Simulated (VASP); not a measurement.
# KF in VASP: single point with PBEsol

Aim: the single point of KF with PBEsol.

Everything below comes from runs of VASP 6.6.1. Logs are shortened: lines on timing, memory, paths and dates and some standing lists are left out, and cuts for length are marked.

## 1. The cell of the first run

The cell holds a slab with vacuum, 28 atoms: a = 15.014 Å, b = 3.754 Å, c = 19.963 Å, α = 90.00°, β = 90.00°, γ = 90.00°.

## 2. Single point, PBEsol

Contents of INCAR:

```
SYSTEM = KF
ALGO = Normal
DIPOL = 0.5 0.5 0.246
EDIFF = 1E-6
ENCUT = 520
GGA = PS
IDIPOL = 3
ISIF = 2
ISMEAR = 0
KPAR = 4
LASPH = .TRUE.
LCHARG = .FALSE.
LDIPOL = .TRUE.
LREAL = Auto
LWAVE = .FALSE.
NBANDS = 132
NELM = 60
PREC = Accurate
SIGMA = 0.05
```

Contents of KPOINTS:

```
k-points
0
G
  2 6 1
  0 0 0
```

Contents of POSCAR:

```
KF
1.0
   15.0144863124      0.0000000000      0.0000000000
    0.0000000000      3.7536215781      0.0000000000
    0.0000000000      0.0000000000     19.9626338157
K F
14 14
Direct
    0.0000000000      0.0000000000      0.0751403855
    0.1212231826      0.5000000000      0.2094500224
    0.2500000000      1.0000000000      0.0751403855
    0.3734532476      0.5000000000      0.2062169496
    0.5000000000      1.0000000000      0.0751403855
    0.6281660452      0.5000000000      0.2052542600
    0.7500000000      0.0000000000      0.0751403855
    0.8766821250      0.5000000000      0.2063108929
   -0.0105227432      0.0000000000      0.3508615205
    0.2440686638      1.0000000000      0.3408208100
    0.5072539864      1.0000000000      0.3321229879
    0.7517329285      0.0000000000      0.3400431079
    0.1195694438      0.5000000000      0.4788403312
    0.3628086342      0.5000000000      0.4731375620
    0.0008504490      0.0000000000      0.2055339749
    0.1250000000      0.5000000000      0.0751403855
    0.2528911880      1.0000000000      0.2088376415
    0.3750000000      0.5000000000      0.0751403855
    0.4983337765      1.0000000000      0.2058981557
    0.6250000000      0.5000000000      0.0751403855
    0.7472208903      0.0000000000      0.2058471565
    0.8750000000      0.5000000000      0.0751403855
    0.1300778573      0.5000000000      0.3413523168
    0.3847533716      0.5000000000      0.3509140324
    0.6221092795      0.5000000000      0.3389055362
    0.8661676908      0.5000000000      0.3325389818
    0.0230858720      0.0000000000      0.4707795545
    0.2651897231      1.0000000000      0.4766293741
```

Potentials or basis: VASP PAW PBE potentials, release 64 (K_sv, F).

Command:

```sh
$ cat potpaw_PBE.64/K_sv/POTCAR potpaw_PBE.64/F/POTCAR > POTCAR
$ mpirun -np 4 vasp_std > vasp.out
```

OUTCAR:

```text
SYSTEM = KF
   EDIFF = 1E-6
   ENCUT = 520
   GGA = PS
   ISIF = 2
   ISMEAR = 0
   LASPH = .TRUE.
   LREAL = Auto
   NELM = 60
   PREC = Accurate

 ion  position               nearest neighbor table
   1  0.000  0.000  0.075-  15 2.60  16 2.65  22 2.65  16 2.65  22 2.65   8 3.72   8 3.72   2 3.74
                             2 3.74   3 3.75   7 3.75
   2  0.121  0.500  0.209-  15 2.61  15 2.61  23 2.64  16 2.68  17 2.73  17 2.73   8 3.67  10 3.72
                            10 3.72   1 3.74   1 3.74   4 3.79   3 3.80   3 3.80
   3  0.250  0.000  0.075-  16 2.65  18 2.65  16 2.65  18 2.65  17 2.67   4 3.72   4 3.72   1 3.75
                             5 3.75   2 3.80   2 3.80
   4  0.373  0.500  0.206-  17 2.61  17 2.61  18 2.62  19 2.65  19 2.65   3 3.72   3 3.72  11 3.72
                            11 3.72   5 3.74   5 3.74   2 3.79  10 3.81  10 3.81
   5  0.500  0.000  0.075-  19 2.61  18 2.65  20 2.65  18 2.65  20 2.65   6 3.74   6 3.74   4 3.74
                             4 3.74   7 3.75   3 3.75
   6  0.628  0.500  0.205-  21 2.59  21 2.59  20 2.60  25 2.67  19 2.71  19 2.71  11 3.64  11 3.64
                             7 3.69   7 3.69   8 3.73   5 3.74   5 3.74  12 3.77  12 3.77
   7  0.750  0.000  0.075-  21 2.61  20 2.65  22 2.65  20 2.65  22 2.65   6 3.69   6 3.69   8 3.74
                             8 3.74   5 3.75   1 3.75
   8  0.877  0.500  0.206-  26 2.52  22 2.62  15 2.65  15 2.65  21 2.70  21 2.70   2 3.67   1 3.72
                             1 3.72   6 3.73   7 3.74   7 3.74  12 3.76  12 3.76
   9  0.989  0.000  0.351-  27 2.45  26 2.66  26 2.66  23 2.83  23 2.83  12 3.58  13 3.72  13 3.72

  10  0.244  0.000  0.341-  23 2.54  23 2.54  17 2.64  28 2.73  24 2.83  24 2.83  14 3.70  14 3.70
                             2 3.72   2 3.72   4 3.81   4 3.81
  11  0.507  0.000  0.332-  19 2.52  25 2.55  25 2.55  24 2.65  24 2.65   6 3.64   6 3.64  12 3.67
                             4 3.72   4 3.72
  12  0.752  0.000  0.340-  26 2.55  26 2.55  21 2.68  25 2.70  25 2.70   9 3.58  11 3.67   8 3.76
                             8 3.76   6 3.77   6 3.77
  13  0.120  0.500  0.479-  27 2.38  27 2.38  23 2.75  14 3.65   9 3.72   9 3.72
  14  0.363  0.500  0.473-  28 2.38  28 2.38  24 2.46  13 3.65  10 3.70  10 3.70
  15  0.001  0.000  0.206-   1 2.60   2 2.61   2 2.61   8 2.65   8 2.65
  16  0.125  0.500  0.075-   1 2.65   3 2.65   1 2.65   3 2.65   2 2.68
  17  0.253  0.000  0.209-   4 2.61   4 2.61  10 2.64   3 2.67   2 2.73   2 2.73
  18  0.375  0.500  0.075-   4 2.62   3 2.65   5 2.65   3 2.65   5 2.65
  19  0.498  0.000  0.206-  11 2.52   5 2.61   4 2.65   4 2.65   6 2.71   6 2.71
  20  0.625  0.500  0.075-   6 2.60   5 2.65   7 2.65   5 2.65   7 2.65
  21  0.747  0.000  0.206-   6 2.59   6 2.59   7 2.61  12 2.68   8 2.70   8 2.70
  22  0.875  0.500  0.075-   8 2.62   7 2.65   1 2.65   1 2.65   7 2.65
  23  0.130  0.500  0.341-  10 2.54  10 2.54   2 2.64  13 2.75   9 2.83   9 2.83
  24  0.385  0.500  0.351-  14 2.46  11 2.65  11 2.65  10 2.83  10 2.83
  25  0.622  0.500  0.339-  11 2.55  11 2.55   6 2.67  12 2.70  12 2.70
  26  0.866  0.500  0.333-   8 2.52  12 2.55  12 2.55   9 2.66   9 2.66
  27  0.023  0.000  0.471-  13 2.38  13 2.38   9 2.45
  28  0.265  0.000  0.477-  14 2.38  14 2.38  10 2.73

  LATTYP: Found a simple orthorhombic cell.
 ALAT       =     3.7536215781
 B/A-ratio  =     4.0000000000
 C/A-ratio  =     5.3182329120

  Lattice vectors:

 A1 = (   0.0000000000,  -3.7536215781,   0.0000000000)
 A2 = (  15.0144863124,   0.0000000000,   0.0000000000)
 A3 = (   0.0000000000,   0.0000000000,  19.9626338157)

Analysis of symmetry for initial positions (statically):
=====================================================================
 Subroutine PRICEL returns:
 Original cell was already a primitive cell.

 Routine SETGRP: Setting up the symmetry group for a
 simple orthorhombic supercell.

 Subroutine GETGRP returns: Found  2 space group operations
 (whereof  2 operations were pure point group operations)
 out of a pool of  8 trial point group operations.

The static configuration has the point symmetry C_1h.

Analysis of symmetry for dynamics (positions and initial velocities):
=====================================================================
 Subroutine PRICEL returns:
 Original cell was already a primitive cell.

 Routine SETGRP: Setting up the symmetry group for a
 simple orthorhombic supercell.

 Subroutine GETGRP returns: Found  2 space group operations
 (whereof  2 operations were pure point group operations)
 out of a pool of  8 trial point group operations.

The dynamic configuration has the point symmetry C_1h.

 Subroutine INISYM returns: Found  2 space group operations
 (whereof  2 operations are pure point group operations),
 and found     1 'primitive' translations

----------------------------------------------------------------------------------------

                                     Primitive cell

  volume of cell :    1125.0681

  direct lattice vectors                    reciprocal lattice vectors
    15.014486312  0.000000000  0.000000000     0.066602345  0.000000000  0.000000000
     0.000000000  3.753621578  0.000000000     0.000000000  0.266409381  0.000000000
     0.000000000  0.000000000 19.962633816     0.000000000  0.000000000  0.050093590

  length of vectors
[... 64 lines left out ...]

 KPOINTS: k-points

Automatic generation of k-mesh.
 Grid dimensions read from file:
 generate k-points for:    2    6    1

 Generating k-lattice:

  Cartesian coordinates                     Fractional coordinates (reciprocal lattice)
     0.033301173  0.000000000  0.000000000     0.500000000  0.000000000  0.000000000
     0.000000000  0.044401563  0.000000000     0.000000000  0.166666667  0.000000000
     0.000000000  0.000000000  0.050093590     0.000000000  0.000000000  1.000000000

  Length of vectors
     0.033301173  0.044401563  0.050093590

  Shift w.r.t. Gamma in fractional coordinates (k-lattice)
     0.000000000  0.000000000  0.000000000

 Subroutine IBZKPT returns following result:
 ===========================================

 Found      8 irreducible k-points:

 Following reciprocal coordinates:
            Coordinates               Weight
  0.000000  0.000000  0.000000      1.000000
  0.500000  0.000000  0.000000      1.000000
  0.000000  0.166667  0.000000      2.000000
  0.500000  0.166667  0.000000      2.000000
  0.000000  0.333333  0.000000      2.000000
  0.500000  0.333333  0.000000      2.000000
  0.000000  0.500000  0.000000      1.000000
  0.500000  0.500000  0.000000      1.000000
   k-points           NKPTS =      8   k-points in BZ     NKDIM =      8   number of bands    NBANDS=    132
   number of dos      NEDOS =    301   number of ions     NIONS =     28
   total plane-waves  NPLWV = 470400
   dimension x,y,z NGX =   112 NGY =   28 NGZ =  150
   dimension x,y,z NGXF=   224 NGYF=   56 NGZF=  300
   ions per type =              14  14
   NGX,Y,Z   is equivalent  to a cutoff of  12.40, 12.40, 12.49 a.u.
   NGXF,Y,Z  is equivalent  to a cutoff of  24.80, 24.80, 24.98 a.u.
 SYSTEM =  KF
   PREC   = accura    normal or accurate (medium, high low for compatibility)
   ISTART =      0    job   : 0-new  1-cont  2-samecut
   ICHARG =      2    charge: 1-file 2-atom 10-const
   ISPIN  =      1    spin polarized calculation?
   LNONCOLLINEAR =      F non collinear calculations
   LSORBIT =      F    spin-orbit coupling
   LASPH  =      T    aspherical Exc in radial PAW
   ENCUT  =  520.0 eV  38.22 Ry    6.18 a.u.  27.92  6.98 37.12*2*pi/ulx,y,z
   NELM   =     60;   NELMIN=  2; NELMDL= -5     # of ELM steps
   EDIFF  = 0.1E-05   stopping-criterion for ELM
   LREAL  =      T    real-space projection
   EDIFFG = 0.1E-04   stopping-criterion for IOM
   NSW    =      0    number of steps for IOM
   IBRION =     -1    ionic relax: 0-MD 1-quasi-New 2-CG
   NFREE  =      0    steps in history (QN), initial steepest desc. (CG)
   ISIF   =      2    stress and relaxation
   ISYM   =      2    0-nonsym 1-usesym 2-fastsym
   POTIM  = 0.5000    time-step for ionic-motion
   TEBEG  =    0.0;   TEEND  =   0.0 temperature during run
   PSTRESS=    0.0 pullay stress
   NELECT =     224.0000    total number of electrons
   NUPDOWN=      -1.0000    fix difference up-down
   EMIN   =  10.00;   EMAX   =-10.00  energy-range for DOS
   EFERMI =   0.00;   METHOD = LEGACY
   ISMEAR =     0;   SIGMA  =   0.05  broadening in eV -4-tet -1-fermi 0-gaus
   EFERMI_NEDOS =   21; number of points for ismear=-14 and -15
   IALGO  =     38    algorithm
   IMIX   =      4    mixing-type and parameters
     AMIX     =   0.40;   BMIX     =  1.00
     AMIX_MAG =   1.60;   BMIX_MAG =  1.00
  volume/ion in A,a.u.               =      40.18       271.15
  Fermi-wavevector in a.u.,A,eV,Ry     =   0.955941  1.806467 12.433328  0.913824
  Thomas-Fermi vector in A             =   2.084825
   LORBIT       =      0    0 simple, 1 ext, 2 COOP (PROOUT), +10 PAW based schemes
   GGA     = PS    functional components
   LHFCALC =     F    Hartree Fock is set to
   AEXX    =    0.0000 exact exchange contribution
   IVDW    =     0    specifies the selected vdW correction
   LEPSILON=     F    determine dielectric tensor
   LRPA    =     F    only Hartree local field effects (RPA)
 non-spin polarized calculation
 Gauss-broadening in eV      SIGMA  =   0.05
  energy-cutoff  :      520.00
  volume of cell :     1125.07
 maximum number of plane-waves:     30454
 NGX is ok and might be reduce to   112

 number of electron     223.9999910 magnetization

 dipolmoment           0.000000      0.000000     -0.059835 electrons x Angstroem

 Free energy of the ion-electron system (eV)
  ---------------------------------------------------
  ext. energy  EPLUGINS =         0.00000000
  ---------------------------------------------------
  free energy    TOTEN  =      -116.77346907 eV

  energy without entropy =     -116.77346907  energy(sigma->0) =     -116.77346907

 E-fermi :  -2.9931     XC(G=0):  -4.5142

 val. band max:       -3.2919387629   @ k =   0.5000   0.5000   0.0000
 cond. band min:      -0.1960297261   @ k =   0.0000   0.0000   0.0000
 fundamental gap:      3.0959090368
 Fermi energy:        -2.9931223013

 k-point     1 :       0.0000    0.0000    0.0000
  band No.  band energies     occupation
      1     -32.1441      2.00000
      2     -31.0580      2.00000
      3     -30.8525      2.00000
      4     -30.8094      2.00000
      5     -30.7793      2.00000
      6     -30.7503      2.00000
[... 1005 lines left out ...]
    123       3.9699      0.00000
    124       4.0404      0.00000
 [bands above 124 left out]

------------------------ aborting loop because EDIFF is reached ----------------------------------------

 vacuum level on the upper side and lower side of the slab       (xc-potential included)        -0.174         0.030

  FORCE on cell =-STRESS in cart. coord.  units (eV):
  Direction    XX          YY          ZZ          XY          YZ          ZX
  --------------------------------------------------------------------------------------
  -------------------------------------------------------------------------------------
  Total       -2.1645065     -0.1334516      0.0451744      0.0000000      0.0000000      0.0469295
  in kB       -3.0824119     -0.1900446      0.0643316      0.0000000      0.0000000      0.0668309
  external PRESSURE =      -1.0693749 kB  Pullay stress =       0.0000000 kB

 VOLUME and BASIS-vectors are now :
 -----------------------------------------------------------------------------
  energy-cutoff  :      520.00
  volume of cell :     1125.07
      direct lattice vectors                 reciprocal lattice vectors
    15.014486312  0.000000000  0.000000000     0.066602345  0.000000000  0.000000000
     0.000000000  3.753621578  0.000000000     0.000000000  0.266409381  0.000000000
     0.000000000  0.000000000 19.962633816     0.000000000  0.000000000  0.050093590

 POSITION                                       TOTAL-FORCE (eV/Angst)
 -----------------------------------------------------------------------------------
      0.00000      0.00000      1.50000        -0.001960      0.000000     -0.058572
      1.82010      1.87681      4.18117         0.005809      0.000000     -0.001064
      3.75362      0.00000      1.50000        -0.086982      0.000000     -0.024788
      5.60721      1.87681      4.11663        -0.005190      0.000000      0.008360
      7.50724      0.00000      1.50000         0.019582      0.000000     -0.096817
      9.43159      1.87681      4.09742        -0.003113      0.000000      0.000817
[... 20 lines left out ...]
      0.34662      0.00000      9.39800        -0.033713      0.000000      0.024753
      3.98169      0.00000      9.51478        -0.032179      0.000000      0.013374
 -----------------------------------------------------------------------------------
    total drift:                               -0.005467     -0.000000     -0.009124

  FREE ENERGIE OF THE ION-ELECTRON SYSTEM (eV)
  ---------------------------------------------------
  free  energy   TOTEN  =      -116.7734690727 eV

  energy  without entropy=     -116.7734690727  energy(sigma->0) =     -116.77346907

 vacuum level on the upper side and lower side of the slab         1.395         1.614
```

Run time: 8.3 min. Hardware: 4 MPI ranks of Intel Xeon Platinum 8559C (Emerald Rapids), shared host; peak memory 1.3 GiB.

What came out:

| Item | Value |
| --- | --- |
| Free energy | -116.7735 eV |
| Largest force | 0.107 eV/Å |
| Band gap on the k mesh | 3.10 eV (least direct gap 3.16 eV) |

Forces in eV/Å, atoms in the order of the input:
```
K   -0.002  0.000 -0.059
K    0.006  0.000 -0.001
K   -0.087  0.000 -0.025
K   -0.005  0.000  0.008
K    0.020  0.000 -0.097
K   -0.003  0.000  0.001
K    0.070  0.000 -0.082
K    0.007  0.000 -0.010
K   -0.011  0.000 -0.019
K    0.017  0.000  0.012
K   -0.012  0.000  0.005
K    0.001  0.000  0.015
K    0.038  0.000  0.011
K    0.034  0.000  0.025
F    0.000  0.000  0.010
F    0.068  0.000  0.072
F   -0.003  0.000 -0.003
F    0.012  0.000  0.079
F    0.004  0.000 -0.002
F   -0.047  0.000  0.021
F    0.003  0.000  0.006
F   -0.036  0.000 -0.012
F   -0.011  0.000  0.003
F   -0.007  0.000 -0.019
F    0.004  0.000  0.010
F    0.007  0.000  0.013
F   -0.034  0.000  0.025
F   -0.032  0.000  0.013
```

Levels at points of the mesh, in eV from the valence-band top:
```tsv
k point	band 110	band 111	band 112	band 113	band 114	band 115
(0.00, 0.00, 0.00)	-0.30	-0.17	-0.06	3.10	4.29	4.45
(0.50, 0.00, 0.00)	-0.30	-0.17	-0.06	3.10	4.39	4.44
(0.00, 0.50, 0.00)	-0.18	-0.18	0.00	5.16	5.68	6.32
(0.50, 0.50, 0.00)	-0.18	-0.18	0.00	5.16	5.68	6.32
```

Caveat: the PAW data sets were made with another functional, which shifts forces and pressure a little.
